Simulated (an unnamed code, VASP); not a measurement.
Sc3B2N in VASP and in the unnamed code

The input INCAR:

```
SYSTEM = Sc3B2N
PREC = Accurate
ENCUT = 600
EDIFF = 1E-7
ISMEAR = 0
SIGMA = 0.1
LREAL = .FALSE.
LASPH = .TRUE.
NELM = 150
ALGO = Normal
ISIF = 3
LWAVE = .FALSE.
LCHARG = .FALSE.
ISPIN = 2
MAGMOM = 0 0 0 0 0 1
LORBIT = 11
LMAXMIX = 4
GGA = PE
IBRION = 2
NSW = 90
EDIFFG = -0.04
```

Contents of KPOINTS:

```
regular mesh
0
G
  6 6 2
  0 0 0
```

POSCAR

```
Sc3B2N
1.0
    3.4480768300      0.0000000000      0.0000000000
   -1.7240384100      2.9861221200      0.0000000000
    0.0000000000      0.0000000000      7.7993314400
Sc B N
3 2 1
Direct
    0.3333333300      0.6666666700      0.0000000000
    0.6666666700      0.3333333300      0.0000000000
    0.0000000000      0.0000000000      0.0000000000
    0.0000000000      0.0000000000      0.7977571700
    0.0000000000      0.0000000000      0.2022428300
    0.0000000000      0.0000000000      0.5000000000
```

Input for the unnamed code:

```yaml
crystal:
  lattice:
    - [3.44807683, 0.0, 0.0]
    - [-1.72403841, 2.98612212, 0.0]
    - [0.0, 0.0, 7.79933144]
  atoms:
    - { symbol: Sc, position: [0.33333333, 0.66666667, 0.0] }
    - { symbol: Sc, position: [0.66666667, 0.33333333, 0.0] }
    - { symbol: Sc, position: [0.0, 0.0, 0.0] }
    - { symbol: B, position: [0.0, 0.0, 0.79775717] }
    - { symbol: B, position: [0.0, 0.0, 0.20224283] }
    - { symbol: "N", position: [0.0, 0.0, 0.5], spin: 1.0 }
basis:
  ecutwfc: 420
kpoints:
  mp_grid: { grid: [6, 6, 2] }
hamiltonian:
  xc: pbe
scf:
  occupations: { method: gaussian, width: 0.1 }
  lower_state_search: "off"
output:
  forces: true
  stress: true
  eigenvalues: true
  populations: true
magnetization:
  spin_polarized: true
relax:
  adjacent_minimum: "off"
  f_tol: 0.04
  max_steps: 70
  cell: { stress_tol: 0.4 }
```

Alike in both runs: task relaxation of cell and atoms; functional PBE; k mesh 6 × 6 × 2; occupations gaussian, width 0.1 eV; collinear spin.

```csv
,VASP,unnamed code
version,VASP 6.6.1,unnamed code
potentials or method,"VASP PAW PBE potentials, release 64 (Sc_sv, B, N)","scalar-relativistic, plane waves, PAW"
plane-wave cutoff (eV),600,420
valence electrons in the cell,44,44
```

VASP gave:

* gap on the k mesh at the Fermi level, each at its own relaxed structure (eV): none
* net moment per atom (μB): 0.00
* relaxed volume (Å³/atom): 26.79
* relaxed length of the cell vector where the two differ most in proportion (Å): 5.058

**Question.** Estimate the unnamed code's values.

**Answer.** gap on the k mesh at the Fermi level, each at its own relaxed structure (eV): none; net moment per atom (μB): 0.00; relaxed volume (Å³/atom): 29.69; relaxed length of the cell vector where the two differ most in proportion (Å): 5.315.

A gap of «none» marks a metal or a gap that the smearing closes. One of these differences is far larger than is usual between the two programs; its cause wasn't traced. The unnamed code's warnings: seeded moment not kept.

The k mesh is coarse, so the values compare programs but aren't converged. Noted on VASP's run: the volume moved by over 15 %.

Run times:

|  | VASP | unnamed code |
| --- | --- | --- |
| wall time | not given | 98 s |
| run on | 1 core | 1 thread |
| processor | Intel Xeon Platinum 8488C (Sapphire Rapids) | Intel Xeon 6975P-C (Granite Rapids) |
| launch command | `mpirun -np 1 vasp_std > vasp.out` | `dft run input.yaml --threads 1 --pin off --max-ram 2560MiB --backend cpu --events-out ev --progress --plain --runs-dir out` |

Each time is that of a single run on a host shared with other jobs, which can slow it. The unnamed code's time covers its whole relaxation, of 19 steps. The unnamed code was a development build.
